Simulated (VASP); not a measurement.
# SnO (P4/nmm) in VASP: notebook

The runs below take SnO through electric field gradients, with LDA.

Everything below comes from runs of VASP 6.6.1. Logs are shortened: lines on timing, memory, paths and dates and some standing lists are left out, and cuts for length are marked.

**1. The cell of the first run**

It takes space group P4/nmm (No. 129, tetragonal). Conventional cell: a = 3.802 Å, b = 3.802 Å, c = 4.933 Å, α = 90.00°, β = 90.00°, γ = 90.00°. Within 3.0 Å of Sn (site symmetry 4mm) lie 4 O at 2.24 Å. O (site symmetry -4m2) has 4 Sn at 2.24 Å and 4 O at 2.69 Å within 3.0 Å.

**2. Electric field gradients, LDA (zz strain of +2 %)**

INCAR reads:

```
ALGO     = Normal         # electronic algorithm
EDIFF    = 1E-8           # SCF threshold, eV
ENCUT    = 1000           # plane-wave cutoff, eV
GGA      = CA             # functional
GGA_COMPAT= F            
ISIF     = 2              # what is computed and relaxed
ISMEAR   = -1             # smearing method
LASPH    = T              # aspherical terms in the spheres
LCHARG   = F              # write CHGCAR
LEFG     = T            
LREAL    = F              # projectors in reciprocal space
LWAVE    = F              # write WAVECAR
NBANDS   = 28             # bands
NELM     = 120            # most SCF steps
PREC     = Accurate       # precision mode
SIGMA    = 0.02           # smearing width, eV
```

KPOINTS reads:

```
k-points
0
Gamma
  6 6 5
```

POSCAR reads:

```
SnO
1.0
    3.8020000000      0.0000000000      0.0000000000
    0.0000000000      3.8020000000      0.0000000000
    0.0000000000      0.0000000000      4.9327200000
Sn O
2 2
Direct
    0.0000000000      0.5000000000      0.2385000000
    0.5000000000      0.0000000000      0.7615000000
    0.0000000000      0.0000000000      0.0000000000
    0.5000000000      0.5000000000      0.0000000000
```

Potentials or basis: VASP PAW LDA potentials, release 64 (Sn_d, O_h).

Started as:

```bash
$ cat potpaw_LDA.64/Sn_d/POTCAR potpaw_LDA.64/O_h/POTCAR > POTCAR
$ mpirun -np 1 vasp_std > vasp.out
```

OUTCAR:

```text
EDIFF = 1E-8
   ENCUT = 1000
   GGA = CA
   ISIF = 2
   ISMEAR = -1
   LASPH = T
   LREAL = F
   NELM = 120
   PREC = Accurate

 ion  position               nearest neighbor table
   1  0.000  0.500  0.239-   3 2.24   4 2.24   3 2.24   4 2.24   2 3.57   2 3.57   2 3.57   2 3.57
                             2 3.73   2 3.73   2 3.73   2 3.73
   2  0.500  0.000  0.761-   3 2.24   4 2.24   4 2.24   3 2.24   1 3.57   1 3.57   1 3.57   1 3.57
                             1 3.73   1 3.73   1 3.73   1 3.73
   3  0.000  0.000  0.000-   1 2.24   2 2.24   1 2.24   2 2.24
   4  0.500  0.500  0.000-   1 2.24   2 2.24   2 2.24   1 2.24

  LATTYP: Found a simple tetragonal cell.
 ALAT       =     3.8020000000
 C/A-ratio  =     1.2974013677

  Lattice vectors:

 A1 = (   3.8020000000,   0.0000000000,   0.0000000000)
 A2 = (   0.0000000000,   3.8020000000,   0.0000000000)
 A3 = (   0.0000000000,   0.0000000000,   4.9327200000)

Analysis of symmetry for initial positions (statically):
=====================================================================
 Subroutine PRICEL returns:
 Original cell was already a primitive cell.

 Routine SETGRP: Setting up the symmetry group for a
 simple tetragonal supercell.

 Subroutine GETGRP returns: Found 16 space group operations
 (whereof  8 operations were pure point group operations)
 out of a pool of 16 trial point group operations.

The static configuration has the point symmetry D_2d.
 The point group associated with its full space group is D_4h.

Analysis of symmetry for dynamics (positions and initial velocities):
=====================================================================
 Subroutine PRICEL returns:
 Original cell was already a primitive cell.

 Routine SETGRP: Setting up the symmetry group for a
 simple tetragonal supercell.

 Subroutine GETGRP returns: Found 16 space group operations
 (whereof  8 operations were pure point group operations)
 out of a pool of 16 trial point group operations.

The dynamic configuration has the point symmetry D_2d.
 The point group associated with its full space group is D_4h.

 Subroutine INISYM returns: Found 16 space group operations
 (whereof  8 operations are pure point group operations),
 and found     1 'primitive' translations

----------------------------------------------------------------------------------------

[... 145 lines left out ...]

 val. band max:        6.8488543133   @ k =   0.0000   0.0000   0.0000
 cond. band min:       6.9156386691   @ k =   0.5000   0.5000   0.0000
 fundamental gap:      0.0667843558
 Fermi energy:         6.8744317818

 k-point     1 :       0.0000    0.0000    0.0000
  band No.  band energies     occupation
      1     -14.9593      2.00000
      2     -14.5784      2.00000
      3     -14.5716      2.00000
      4     -14.5716      2.00000
      5     -14.5260      2.00000
      6     -14.5167      2.00000
[... 733 lines left out ...]
     27      15.8220      0.00000
     28      15.8220      0.00000

 [... further k-points ...]

------------------------ aborting loop because EDIFF is reached ----------------------------------------

  FORCE on cell =-STRESS in cart. coord.  units (eV):
  Direction    XX          YY          ZZ          XY          YZ          ZX
  --------------------------------------------------------------------------------------
  -------------------------------------------------------------------------------------
  Total       -1.6213808     -1.6213808     -2.0355369      0.0000000      0.0000000      0.0000000
  in kB      -36.4321603    -36.4321603    -45.7381789      0.0000000      0.0000000      0.0000000
  external PRESSURE =     -39.5341665 kB  Pullay stress =       0.0000000 kB

 VOLUME and BASIS-vectors are now :
 -----------------------------------------------------------------------------
  energy-cutoff  :     1000.00
  volume of cell :       71.30
      direct lattice vectors                 reciprocal lattice vectors
     3.802000000  0.000000000  0.000000000     0.263019463  0.000000000  0.000000000
     0.000000000  3.802000000  0.000000000     0.000000000  0.263019463  0.000000000
     0.000000000  0.000000000  4.932720000     0.000000000  0.000000000  0.202727907

 POSITION                                       TOTAL-FORCE (eV/Angst)
 -----------------------------------------------------------------------------------
      0.00000      1.90100      1.17645         0.000000     -0.000000     -0.531334
      1.90100      0.00000      3.75627         0.000000     -0.000000      0.531334
      0.00000      0.00000      0.00000         0.000000     -0.000000      0.000000
      1.90100      1.90100      0.00000        -0.000000      0.000000      0.000000
 -----------------------------------------------------------------------------------
    total drift:                               -0.000000      0.000000      0.000000

  FREE ENERGIE OF THE ION-ELECTRON SYSTEM (eV)
  ---------------------------------------------------
  free  energy   TOTEN  =       -25.6959422666 eV

  energy  without entropy=      -25.6956557820  energy(sigma->0) =      -25.69579902

 Electric field gradients (V/A^2)
---------------------------------------------------------------------
 ion       V_xx      V_yy      V_zz      V_xy      V_xz      V_yz
---------------------------------------------------------------------
   1      83.806    83.806  -167.611    -0.000    -0.000    -0.000
   2      83.806    83.806  -167.611     0.000     0.000    -0.000
   3      -3.559    -3.559     7.118    -0.000     0.000     0.000
   4      -3.559    -3.559     7.118    -0.000    -0.000     0.000
---------------------------------------------------------------------

 Electric field gradients after diagonalization (V/A^2)
 (convention: |V_zz| > |V_xx| > |V_yy|)
----------------------------------------------------------------------
 ion       V_xx      V_yy      V_zz     asymmetry (V_yy - V_xx)/ V_zz
----------------------------------------------------------------------
   1      83.806    83.806  -167.611       0.000
   2      83.806    83.806  -167.611       0.000
   3      -3.559    -3.559     7.118       0.000
   4      -3.559    -3.559     7.118       0.000
----------------------------------------------------------------------

           NMR quadrupolar parameters

 Cq : quadrupolar parameter    Cq=e*Q*V_zz/h
 eta: asymmetry parameters     (V_yy - V_xx)/ V_zz
 Q  : nuclear electric quadrupole moment in mb (millibarn)
----------------------------------------------------------------------
 ion       Cq(MHz)       eta       Q (mb)
----------------------------------------------------------------------
   1      -0.405       0.000       1.000
   2      -0.405       0.000       1.000
   3       0.017       0.000       1.000
   4       0.017       0.000       1.000
----------------------------------------------------------------------
```

Run time: 2.3 min. Hardware: 1 thread of Intel Xeon Platinum 8375C at 2.90GHz (Ice Lake), shared host; peak memory 0.31 GiB.

Results:

```yaml
Free_energy: -25.6959 eV
Pressure: -4.0 GPa
Largest_force: 0.531 eV/Å
Band_gap_on_the_k_mesh: 0.07 eV (least direct gap 2.01 eV)
Largest_electric_field_gradient_by_atom: Sn -167.6; O +7.1 V/Å²
```

Forces on the atoms (eV/Å):
```
Sn   0.000  0.000 -0.531
Sn   0.000  0.000  0.531
O    0.000  0.000  0.000
O    0.000  0.000  0.000
```

Levels at points of the mesh, in eV from the valence-band top:
| k point | band 16 | band 17 | band 18 | band 19 | band 20 | band 21 | band 22 | band 23 | band 24 | band 25 |
| --- | --- | --- | --- | --- | --- | --- | --- | --- | --- | --- |
| (0.00, 0.00, 0.00) | -6.14 | -3.40 | -3.01 | -3.01 | 0.00 | 2.05 | 4.14 | 4.65 | 4.65 | 5.47 |
| (0.50, 0.00, 0.00) | -4.96 | -4.71 | -4.71 | -2.70 | -2.70 | 3.01 | 3.01 | 5.81 | 5.81 | 5.87 |
| (0.50, 0.50, 0.00) | -5.10 | -2.35 | -2.35 | -1.94 | -1.94 | 0.07 | 0.07 | 4.27 | 4.27 | 6.90 |

Electric field gradients, principal values (V/Å²):
```csv
atom,least,middle,greatest (by size)
1 Sn,83.806,83.806,-167.611
2 Sn,83.806,83.806,-167.611
3 O,-3.559,-3.559,7.118
4 O,-3.559,-3.559,7.118
```

Caveat: the cell differs from its parent crystal (zz strain of +2 %); the cell stands under tension; semilocal functionals underestimate gaps, and a narrow one can read as zero; without QUAD_EFG the Cq values of the log hold for a quadrupole moment of 1 mb, not for the nuclei; spin-orbit coupling is left out, which moves the levels of the heavy elements.

(Part 1 of 2 ends here.)
